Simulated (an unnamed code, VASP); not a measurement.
## SrTiO3 in VASP and in the unnamed code

The input INCAR:

```
SYSTEM = SrTiO3
PREC = Accurate
ENCUT = 520
EDIFF = 1E-8
ISMEAR = -1
SIGMA = 0.05
LREAL = .False.
LASPH = .True.
NELM = 80
ALGO = Normal
ISIF = 2
LWAVE = .False.
LCHARG = .False.
GGA = PS
LEFG = .True.
NBANDS = 28
```

File KPOINTS:

```
regular mesh
0
Gamma
  7 7 7
  0 0 0
```

Contents of POSCAR:

```
SrTiO3
1.0
    3.9050000000      0.0585750000      0.0585750000
    0.0585750000      3.9050000000      0.0585750000
    0.0585750000      0.0585750000      3.9050000000
Sr Ti O
1 1 3
Direct
    0.0000000000      0.0000000000      0.0000000000
    0.5000000000      0.5000000000      0.5000000000
    0.0000000000      0.5000000000      0.5000000000
    0.5000000000      0.0000000000      0.5000000000
    0.5000000000      0.5000000000      0.0000000000
```

Input for the unnamed code:

```yaml
crystal:
  lattice:
    - [3.905, 0.058575, 0.058575]
    - [0.058575, 3.905, 0.058575]
    - [0.058575, 0.058575, 3.905]
  atoms:
    - { symbol: Sr, position: [0.0, 0.0, 0.0] }
    - { symbol: Ti, position: [0.5, 0.5, 0.5] }
    - { symbol: O, position: [0.0, 0.5, 0.5] }
    - { symbol: O, position: [0.5, 0.0, 0.5] }
    - { symbol: O, position: [0.5, 0.5, 0.0] }
kpoints:
  mp_grid: { grid: [7, 7, 7] }
scf:
  occupations: { method: fermi_dirac, width: 0.05 }
hamiltonian:
  xc: pbesol
  pseudopotentials: { kind: all_electron, datasets: crystal }
output:
  forces: true
  stress: true
  eigenvalues: true
  efg: { contact_densities: true }
```

Change from the starting cell: equal xy, yz and zx shear strains of +3 %, crystal datasets.

Alike in both runs: task electric field gradients; functional PBEsol; k mesh 7 × 7 × 7; occupations fermi-dirac, width 0.05 eV; no spin polarisation.

|  | VASP | unnamed code |
| --- | --- | --- |
| version | VASP 6.6.1 | unnamed code |
| potentials or method | VASP PAW PBE potentials, release 64 (Sr_sv, Ti_sv, O), cutoff 520 eV | all-electron PAW with datasets made for the crystal, scalar-relativistic |

```tsv
	VASP	unnamed code	unnamed code less VASP
pressure (GPa)	-1.1	-1.7	-0.68
traceless stress, the component that is largest in VASP (GPa)	-3.33	-3.32	+0.013
size of Vzz on the site where it differs most (V/Å²)	11.7	12.5	+0.84
```

VASP's potentials were made for PBE, not for PBEsol. The unnamed code ran all-electron here, and VASP with PAW potentials.

Run times:

- unnamed code: 15 s of wall time on 2 threads of an Intel Xeon Platinum 8488C (Sapphire Rapids), started by `dft run input.yaml --threads 2 --pin off --max-ram 8192MiB --backend cpu --events-out ev --progress --plain --runs-dir out`.

Each time is that of a single run on a host shared with other jobs, which can slow it. A time includes anything else that the run computed. The unnamed code was a development build.
